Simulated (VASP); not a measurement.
# V4Bi4O15 (a cell with a defect) in VASP: notebook

V4Bi4O15 (a cell with a defect) is run at these levels: PBE; tasks: single point.

All numbers are computed with VASP 6.6.1; they aren't measurements. Logs are shortened: lines on timing, memory, paths and dates and some standing lists are left out, and cuts for length are marked.

## (1) The cell of the first run

The cell holds a defect, 23 atoms: a = 6.929 Å, b = 6.929 Å, c = 7.307 Å, α = 90.00°, β = 90.00°, γ = 116.36°.

## (2) Single point, PBE

The input, INCAR:

```
PREC = Accurate ; ENCUT = 520
EDIFF = 1E-6 ; ISMEAR = 0
SIGMA = 0.02 ; LREAL = Auto
LASPH = T ; NELM = 100
ALGO = Normal ; ISIF = 2
LWAVE = F ; LCHARG = T
GGA = PE ; LELF = T
LVHAR = T ; NELECT = 200.0
NBANDS = 118
```

The input, KPOINTS:

```
Automatic mesh
0
Gamma
  2 2 2
  0.5 0.5 0.5
```

The input, POSCAR:

```
V4Bi4O15
1.0
   -2.5834678445     -2.5834678445      5.8874966706
   -2.5834678445     -2.5834678445     -5.8874966706
    5.1669356890     -5.1669356890      0.0000000000
V Bi O
4 4 15
Direct
    0.0264266886     -0.0403490604      0.4148048532
    0.4896165218      0.5002556786      0.0049038737
    0.4859136099      0.0062897294      0.7441595428
   -0.0115887532      0.4704944069      0.2870960835
   -0.0246819452      0.0037500029     -0.0531976817
    0.4632890113      0.4897226568      0.5172111984
    0.5114565748     -0.0033819329      0.2500012730
   -0.0055564368      0.5224384266      0.7952264644
    1.2922748732      0.1385478513      0.4408135957
    0.4436412092      0.6259813548      0.1906171393
    0.2218576165      0.8682374300      0.8397388242
    0.7270346584      0.3604822643      0.3431784537
    0.5903555177      0.2766471449      0.7108906944
    0.0838427756      0.7558378903      0.3036424478
    0.8635195560      0.0005960956      0.2514782607
    0.3326871046      0.4947812939      0.8092767651
    0.6463692207      0.9812060979      0.9128757902
    0.1076830101      0.3960768887      0.4628976716
    0.9013178446      0.8815841604      0.6140637683
    0.4020573788      0.2433133400      0.0666006935
    0.4962079951      0.8754508423      0.5447059281
    0.0052626517      0.3883122101      0.0651324151
    0.7773581011      0.6421559864      0.9562753046
```

Potentials or basis: VASP PAW PBE potentials, release 64 (V_sv, Bi_d, O).

Started as:

```sh
cat potpaw_PBE.64/V_sv/POTCAR potpaw_PBE.64/Bi_d/POTCAR potpaw_PBE.64/O/POTCAR > POTCAR
mpirun -np 1 vasp_std > vasp.out
```

OUTCAR:

```text
PREC = Accurate
   ENCUT = 520
   EDIFF = 1E-6
   ISMEAR = 0
   LREAL = Auto
   LASPH = T
   NELM = 100
   ISIF = 2
   GGA = PE
   NELECT = 200.0

 ion  position               nearest neighbor table
   1  0.026  0.960  0.415-  19 1.66   9 1.71  15 1.75  14 1.82
   2  0.490  0.500  0.005-  20 1.67  10 1.72  16 1.79  23 1.82
   3  0.486  0.006  0.744-  13 1.70  17 1.72  21 1.73  11 1.79
   4  0.988  0.470  0.287-  12 1.67  18 1.73  22 1.74  14 1.79
   5  0.975  0.004  0.947-  17 2.23  23 2.26  15 2.35  11 2.42  19 2.55  22 2.72  20 2.81   8 3.57
                             8 3.71   7 3.89
   6  0.463  0.490  0.517-   9 2.25  18 2.29  16 2.32  13 2.47  21 2.59  10 2.59  12 2.69   7 3.90
                             8 3.92
   7  0.511  0.997  0.250-  21 2.30  12 2.39  15 2.43  10 2.44  20 2.54   9 2.56  17 2.65  14 2.71
                             5 3.89   6 3.90
   8  0.994  0.522  0.795-  22 2.20  11 2.23  23 2.33  16 2.44  13 2.62  18 2.81   5 3.57   5 3.71
                             6 3.92
   9  0.292  0.139  0.441-   1 1.71   6 2.25   7 2.56
  10  0.444  0.626  0.191-   2 1.72   7 2.44   6 2.59
  11  0.222  0.868  0.840-   3 1.79   8 2.23   5 2.42
  12  0.727  0.360  0.343-   4 1.67   7 2.39   6 2.69
  13  0.590  0.277  0.711-   3 1.70   6 2.47   8 2.62
  14  0.084  0.756  0.304-   4 1.79   1 1.82   7 2.71
  15  0.864  0.001  0.251-   1 1.75   5 2.35   7 2.43
  16  0.333  0.495  0.809-   2 1.79   6 2.32   8 2.44
  17  0.646  0.981  0.913-   3 1.72   5 2.23   7 2.65
  18  0.108  0.396  0.463-   4 1.73   6 2.29   8 2.81
  19  0.901  0.882  0.614-   1 1.66   5 2.55
  20  0.402  0.243  0.067-   2 1.67   7 2.54   5 2.81
  21  0.496  0.875  0.545-   3 1.73   7 2.30   6 2.59
  22  0.005  0.388  0.065-   4 1.74   8 2.20   5 2.72
  23  0.777  0.642  0.956-   2 1.82   5 2.26   8 2.33

  LATTYP: Found a base centered orthorhombic cell.
 ALAT       =     7.3071505273
 B/A-ratio  =     1.6114343474
 C/A-ratio  =     1.0000000000

  Lattice vectors:

 A1 = (  -2.5834678445,  -2.5834678445,   5.8874966706)
 A2 = (  -2.5834678445,  -2.5834678445,  -5.8874966706)
 A3 = (   5.1669356890,  -5.1669356890,   0.0000000000)

Analysis of symmetry for initial positions (statically):
=====================================================================
 Subroutine PRICEL returns:
 Original cell was already a primitive cell.

 Routine SETGRP: Setting up the symmetry group for a
 base centered orthorhombic supercell.

 Subroutine GETGRP returns: Found  1 space group operations
 (whereof  1 operations were pure point group operations)
 out of a pool of  8 trial point group operations.

The static configuration has the point symmetry C_1 .

Analysis of symmetry for dynamics (positions and initial velocities):
=====================================================================
 Subroutine PRICEL returns:
 Original cell was already a primitive cell.

 Routine SETGRP: Setting up the symmetry group for a
 base centered orthorhombic supercell.

 Subroutine GETGRP returns: Found  1 space group operations
 (whereof  1 operations were pure point group operations)
 out of a pool of  8 trial point group operations.

The dynamic configuration has the point symmetry C_1 .

 Subroutine INISYM returns: Found  1 space group operations
 (whereof  1 operations are pure point group operations),
 and found     1 'primitive' translations

----------------------------------------------------------------------------------------

                                     Primitive cell

  volume of cell :     314.3596

  direct lattice vectors                    reciprocal lattice vectors
    -2.583467844 -2.583467844  5.887496671    -0.096769155 -0.096769155  0.084925738
    -2.583467844 -2.583467844 -5.887496671    -0.096769155 -0.096769155 -0.084925738
     5.166935689 -5.166935689  0.000000000     0.096769155 -0.096769155  0.000000000

  length of vectors
     6.929013584  6.929013584  7.307150527     0.161061850  0.161061850  0.136852251

  position of ions in fractional coordinates (direct lattice)
     0.026426689  0.959650940  0.414804853
     0.489616522  0.500255679  0.004903874
     0.485913610  0.006289729  0.744159543
     0.988411247  0.470494407  0.287096084
     0.975318055  0.003750003  0.946802318
     0.463289011  0.489722657  0.517211198
[... 15 lines left out ...]
     0.005262652  0.388312210  0.065132415
     0.777358101  0.642155986  0.956275305

  ion indices of the primitive-cell ions
   primitive index   ion index
                 1           1
                 2           2
                 3           3
                 4           4
                 5           5
                 6           6
[... 15 lines left out ...]
                22          22
                23          23

----------------------------------------------------------------------------------------

 KPOINTS: Automatic mesh

Automatic generation of k-mesh.
 Grid dimensions read from file:
 generate k-points for:    2    2    2

 Generating k-lattice:

  Cartesian coordinates                     Fractional coordinates (reciprocal lattice)
    -0.048384577 -0.048384577  0.042462869     0.500000000  0.000000000  0.000000000
    -0.048384577 -0.048384577 -0.042462869     0.000000000  0.500000000  0.000000000
     0.048384577 -0.048384577  0.000000000     0.000000000  0.000000000  0.500000000

  Length of vectors
     0.080530925  0.080530925  0.068426126

  Shift w.r.t. Gamma in fractional coordinates (k-lattice)
     0.500000000  0.500000000  0.500000000

 Subroutine IBZKPT returns following result:
 ===========================================

 Found      4 irreducible k-points:

 Following reciprocal coordinates:
            Coordinates               Weight
  0.250000  0.250000  0.250000      2.000000
 -0.250000 -0.250000  0.250000      2.000000
 -0.250000  0.250000  0.250000      2.000000
  0.250000 -0.250000  0.250000      2.000000
   k-points           NKPTS =      4   k-points in BZ     NKDIM =      4   number of bands    NBANDS=    118
   number of dos      NEDOS =    301   number of ions     NIONS =     23
   total plane-waves  NPLWV = 157464
   dimension x,y,z NGX =    54 NGY =   54 NGZ =   54
   dimension x,y,z NGXF=   108 NGYF=  108 NGZF=  108
   ions per type =               4   4  15
   NGX,Y,Z   is equivalent  to a cutoff of  12.96, 12.96, 12.29 a.u.
   NGXF,Y,Z  is equivalent  to a cutoff of  25.91, 25.91, 24.57 a.u.
 SYSTEM =  unknown system
   PREC   = accura    normal or accurate (medium, high low for compatibility)
   ISTART =      0    job   : 0-new  1-cont  2-samecut
   ICHARG =      2    charge: 1-file 2-atom 10-const
   ISPIN  =      1    spin polarized calculation?
   LNONCOLLINEAR =      F non collinear calculations
   LSORBIT =      F    spin-orbit coupling
   LASPH  =      T    aspherical Exc in radial PAW
   ENCUT  =  520.0 eV  38.22 Ry    6.18 a.u.  12.88 12.88 13.59*2*pi/ulx,y,z
   NELM   =    100;   NELMIN=  2; NELMDL= -5     # of ELM steps
   EDIFF  = 0.1E-05   stopping-criterion for ELM
   LREAL  =      T    real-space projection
   EDIFFG = 0.1E-04   stopping-criterion for IOM
   NSW    =      0    number of steps for IOM
   IBRION =     -1    ionic relax: 0-MD 1-quasi-New 2-CG
   NFREE  =      0    steps in history (QN), initial steepest desc. (CG)
   ISIF   =      2    stress and relaxation
   ISYM   =      2    0-nonsym 1-usesym 2-fastsym
   POTIM  = 0.5000    time-step for ionic-motion
   TEBEG  =    0.0;   TEEND  =   0.0 temperature during run
   PSTRESS=    0.0 pullay stress
   NELECT =     200.0000    total number of electrons
   NUPDOWN=      -1.0000    fix difference up-down
   EMIN   =  10.00;   EMAX   =-10.00  energy-range for DOS
   EFERMI =   0.00;   METHOD = LEGACY
   ISMEAR =     0;   SIGMA  =   0.02  broadening in eV -4-tet -1-fermi 0-gaus
   EFERMI_NEDOS =   21; number of points for ismear=-14 and -15
   IALGO  =     38    algorithm
   IMIX   =      4    mixing-type and parameters
     AMIX     =   0.40;   BMIX     =  1.00
     AMIX_MAG =   1.60;   BMIX_MAG =  1.00
  volume/ion in A,a.u.               =      13.67        92.23
  Fermi-wavevector in a.u.,A,eV,Ry     =   1.408021  2.660775 26.973878  1.982524
  Thomas-Fermi vector in A             =   2.530221
   LORBIT       =      0    0 simple, 1 ext, 2 COOP (PROOUT), +10 PAW based schemes
   GGA     = PE    functional components
   LHFCALC =     F    Hartree Fock is set to
   AEXX    =    0.0000 exact exchange contribution
   IVDW    =     0    specifies the selected vdW correction
   LEPSILON=     F    determine dielectric tensor
   LRPA    =     F    only Hartree local field effects (RPA)
 non-spin polarized calculation
 Gauss-broadening in eV      SIGMA  =   0.02
  energy-cutoff  :      520.00
  volume of cell :      314.36
 maximum number of plane-waves:      8480
 NGX is ok and might be reduce to    54

 number of electron     200.0000011 magnetization

 Free energy of the ion-electron system (eV)
  ---------------------------------------------------
  ext. energy  EPLUGINS =         0.00000000
  ---------------------------------------------------
  free energy    TOTEN  =      -181.73515012 eV

  energy without entropy =     -181.73515012  energy(sigma->0) =     -181.73515012

 E-fermi :   4.1806     XC(G=0): -10.4246

 val. band max:        3.9428534958   @ k =   0.2500   0.2500   0.2500
 cond. band min:       6.2315504181   @ k =   0.2500  -0.2500   0.2500
 fundamental gap:      2.2886969223
 Fermi energy:         4.1805689094

 k-point     1 :       0.2500    0.2500    0.2500
  band No.  band energies     occupation
      1     -60.3053      2.00000
      2     -60.2917      2.00000
      3     -60.0458      2.00000
      4     -59.9709      2.00000
      5     -34.3085      2.00000
      6     -34.2913      2.00000
[... 104 lines left out ...]
    111       7.8588      0.00000
    112       7.9841      0.00000

 k-point     2 :      -0.2500   -0.2500    0.2500
  band No.  band energies     occupation
      1     -60.3053      2.00000
      2     -60.2917      2.00000
      3     -60.0458      2.00000
      4     -59.9709      2.00000
      5     -34.3085      2.00000
      6     -34.2913      2.00000
[... 104 lines left out ...]
    111       7.8837      0.00000
    112       8.0460      0.00000

 k-point     3 :      -0.2500    0.2500    0.2500
  band No.  band energies     occupation
      1     -60.3053      2.00000
      2     -60.2917      2.00000
      3     -60.0458      2.00000
      4     -59.9709      2.00000
      5     -34.3084      2.00000
      6     -34.2913      2.00000
[... 104 lines left out ...]
    111       7.8032      0.00000
    112       7.9796      0.00000

 k-point     4 :       0.2500   -0.2500    0.2500
  band No.  band energies     occupation
      1     -60.3053      2.00000
      2     -60.2917      2.00000
      3     -60.0458      2.00000
      4     -59.9709      2.00000
      5     -34.3084      2.00000
      6     -34.2913      2.00000
[... 104 lines left out ...]
    111       7.8071      0.00000
    112       7.9425      0.00000
 [bands above 112 left out]

------------------------ aborting loop because EDIFF is reached ----------------------------------------

  FORCE on cell =-STRESS in cart. coord.  units (eV):
  Direction    XX          YY          ZZ          XY          YZ          ZX
  --------------------------------------------------------------------------------------
  -------------------------------------------------------------------------------------
  Total      -16.2213234    -16.6738704    -12.4009012      0.3118982     -1.5700663      1.5491460
  in kB      -82.6742155    -84.9806837    -63.2029062      1.5896322     -8.0020599      7.8954365
  external PRESSURE =     -76.9526018 kB  Pullay stress =       0.0000000 kB

 VOLUME and BASIS-vectors are now :
 -----------------------------------------------------------------------------
  energy-cutoff  :      520.00
  volume of cell :      314.36
      direct lattice vectors                 reciprocal lattice vectors
    -2.583467844 -2.583467844  5.887496671    -0.096769155 -0.096769155  0.084925738
    -2.583467844 -2.583467844 -5.887496671    -0.096769155 -0.096769155 -0.084925738
     5.166935689 -5.166935689  0.000000000     0.096769155 -0.096769155  0.000000000

 POSITION                                       TOTAL-FORCE (eV/Angst)
 -----------------------------------------------------------------------------------
     -0.40423     -4.69077     -5.49435         0.000345      0.210912      0.265989
     -2.53196     -2.58264     -0.06264        -0.163578     -0.008756     -0.022739
      2.57343     -5.11662      2.82378         0.095484      0.016164     -0.031046
     -2.28563     -5.25244      3.04923        -0.087677     -0.008820      0.022202
      2.36268     -7.42146      5.72010        -0.020480     -0.005018      0.054932
      0.21032     -5.13447     -0.15563        -0.036786     -0.018711     -0.042873
[... 15 lines left out ...]
     -0.68025     -1.35332     -2.25520        -0.047393      0.085239      0.127509
      1.27374     -8.60828      0.79600        -0.003169     -0.044144      0.056582
 -----------------------------------------------------------------------------------
    total drift:                               -0.029357     -0.033883     -0.009921

  FREE ENERGIE OF THE ION-ELECTRON SYSTEM (eV)
  ---------------------------------------------------
  free  energy   TOTEN  =      -181.7351501163 eV

  energy  without entropy=     -181.7351501163  energy(sigma->0) =     -181.73515012
```

It took 7.6 min on 1 thread of Intel Xeon Platinum 8259CL at 2.50GHz (Skylake/Cascade Lake), shared host; peak memory 0.43 GiB.

Results:

* Free energy: -181.7352 eV
* Largest force: 0.339 eV/Å

Forces in eV/Å, atoms in the order of the input:
```
V    0.000  0.211  0.266
V   -0.164 -0.009 -0.023
V    0.095  0.016 -0.031
V   -0.088 -0.009  0.022
Bi  -0.020 -0.005  0.055
Bi  -0.037 -0.019 -0.043
Bi  -0.066 -0.008  0.021
Bi  -0.019  0.016 -0.017
O   -0.064 -0.040 -0.089
O    0.071 -0.149 -0.094
O    0.048  0.015 -0.038
O    0.155  0.091 -0.092
O   -0.111 -0.053 -0.098
O   -0.104  0.054 -0.016
O   -0.047 -0.006 -0.151
O   -0.028  0.053 -0.062
O    0.053 -0.121  0.083
O    0.024 -0.260 -0.101
O    0.285 -0.009  0.044
O    0.141  0.077  0.132
O   -0.075  0.113  0.048
O   -0.047  0.085  0.128
O   -0.003 -0.044  0.057
```

Caveat: the cell carries a net charge on a neutralising background, which shifts energy and pressure; the cell is charged against a uniform background, so pressure and absolute levels hang on convention; spin-orbit coupling is left out, which moves the levels of the heavy elements.

(Part 1 of 2 ends here.)
